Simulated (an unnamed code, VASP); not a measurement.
# Sr: VASP beside the unnamed code

The input INCAR:

```
SYSTEM = Sr
  PREC = Accurate
  ENCUT = 520
  EDIFF = 1E-6
  ISMEAR = 0
  SIGMA = 0.15
  LREAL = .False.
  LASPH = .True.
  NELM = 100
  ALGO = Fast
  ISIF = 2
  LWAVE = .False.
  LCHARG = .False.
  GGA = PE
  NBANDS = 11
```

File KPOINTS:

```
Automatic mesh
0
Gamma
  14 14 14
  0 0 0
```

POSCAR

```
Sr
1.0
    0.0000000000      3.0423500000      2.9206560000
    3.0423500000      0.0000000000      2.9206560000
    3.0423500000      3.0423500000      0.0000000000
Sr
1
Direct
    0.0000000000      0.0000000000      0.0000000000
```

Input for the unnamed code:

```yaml
crystal:
  lattice:
    - [0.0, 3.04235, 2.920656]
    - [3.04235, 0.0, 2.920656]
    - [3.04235, 3.04235, 0.0]
  atoms:
    - { symbol: Sr, position: [0.0, 0.0, 0.0] }
basis:
  ecutwfc: 420
kpoints:
  mp_grid: { grid: [14, 14, 14] }
hamiltonian:
  xc: pbe
scf:
  occupations: { method: gaussian, width: 0.15 }
output:
  forces: true
  stress: true
  eigenvalues: true
```

Change from the starting cell: strain +0.000 along x and y, -0.040 along z, atoms carried along.

Alike in both runs: task single point; functional PBE; k mesh 14 × 14 × 14; occupations gaussian, width 0.15 eV; no spin polarisation.

```csv
,VASP,unnamed code
version,VASP 6.6.1,unnamed code
potentials or method,"VASP PAW PBE potentials, release 64 (Sr_sv)","scalar-relativistic, plane waves, PAW"
plane-wave cutoff (eV),520,420
valence electrons in the cell,10,10
```

The unnamed code gave:

| Property | Result |
| --- | --- |
| gap on the k mesh at the Fermi level (eV) | none |
| pressure (GPa) | 0.2 |
| traceless stress, the component that is largest in VASP (GPa) | 0.11 |

Task: What did VASP give for the same quantities?

Result: gap on the k mesh at the Fermi level (eV): none; pressure (GPa): 0.2; traceless stress, the component that is largest in VASP (GPa): 0.10.

A gap of «none» marks a metal or a gap that the smearing closes.
